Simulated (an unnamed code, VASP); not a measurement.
**One calculation of WS2, two programs**

INCAR

```
ALGO = Normal ; DIPOL = 0.5 0.5 0.371
EDIFF = 1E-6 ; ENCUT = 400
GGA = PS ; GGA_COMPAT = F
IDIPOL = 3 ; ISIF = 2
ISMEAR = 0 ; LASPH = T
LCHARG = F ; LDIPOL = T
LREAL = F ; LWAVE = F
NBANDS = 20 ; NELM = 120
NELMDL = -8 ; PREC = Accurate
SIGMA = 0.04
```

File KPOINTS:

```
k-points
0
Gamma
  12 12 1
```

POSCAR

```
WS2
1.0
    3.2015153608      0.0000000000      0.0000000000
   -1.6007576804      2.7725936331      0.0000000000
    0.0000000000      0.0000000000     24.5400000000
S W
2 1
Direct
    0.6666666667      0.3333333333      0.3075467702
    0.6666666667      0.3333333333      0.4340633025
    0.3333333333      0.6666666667      0.3707887750
```

Input for the unnamed code:

```yaml
crystal:
  lattice:
    - [3.2015153608, 0.0, 0.0]
    - [-1.6007576804, 2.7725936331, 0.0]
    - [0.0, 0.0, 24.54]
  atoms:
    - { symbol: S, position: [0.6666666667, 0.3333333333, 0.3075467702] }
    - { symbol: W, position: [0.3333333333, 0.6666666667, 0.370788775] }
    - { symbol: S, position: [0.6666666667, 0.3333333333, 0.4340633025] }
basis:
  ecutwfc: 420
kpoints:
  mp_grid: { grid: [12, 12, 1] }
hamiltonian:
  xc: pbesol
  pseudopotentials: { kind: paw, paw: { folder: soft_1 } }
scf:
  occupations: { method: gaussian, width: 0.04 }
  n_extra_bands: 7
  max_iter: 160
output:
  forces: true
  eigenvalues: true
  write_density: true
  write_potential: true
  elf: true
  volumetric_format: npy
efield:
  axis: 3
  dipole_correction: true
```

Alike in both runs: task single point; functional PBEsol; k mesh 12 × 12 × 1; occupations gaussian, width 0.04 eV; no spin polarisation.

|  | VASP | unnamed code |
| --- | --- | --- |
| version | VASP 6.6.1 | unnamed code |
| potentials or method | VASP PAW PBE potentials, release 64 (S, W_sv), cutoff 400 eV | scalar-relativistic, plane waves, PAW |
| valence electrons in the cell | 26 | 26 |

```csv
,VASP,unnamed code,unnamed code less VASP
gap on the k mesh at the Fermi level (eV),1.63,1.62,-0.012
least direct gap on the mesh (eV),1.71,1.71,-0.003
rms of the force components (eV/Å),0.042,0.051,+0.0096
```

VASP's potentials were made for PBE, not for PBEsol, and the unnamed code warns of the same on its side. With one functional, cell and mesh, what is left measures potentials, basis and numerics. The unnamed code's warnings: xc potential rough in thin density.

Neither program's run includes spin-orbit coupling.

Time and hardware:

- unnamed code: 3.3 s of wall time on 2 threads of an Intel Xeon 6975P-C (Granite Rapids), started by `dft run input.yaml --threads 2 --pin off --max-ram 5120MiB --backend cpu --events-out ev --progress --plain --runs-dir out`.

Each run was timed once on a host shared with other jobs, which can slow it. A time includes anything else that the run computed. The unnamed code was a development build. These times show the scale of the cost.
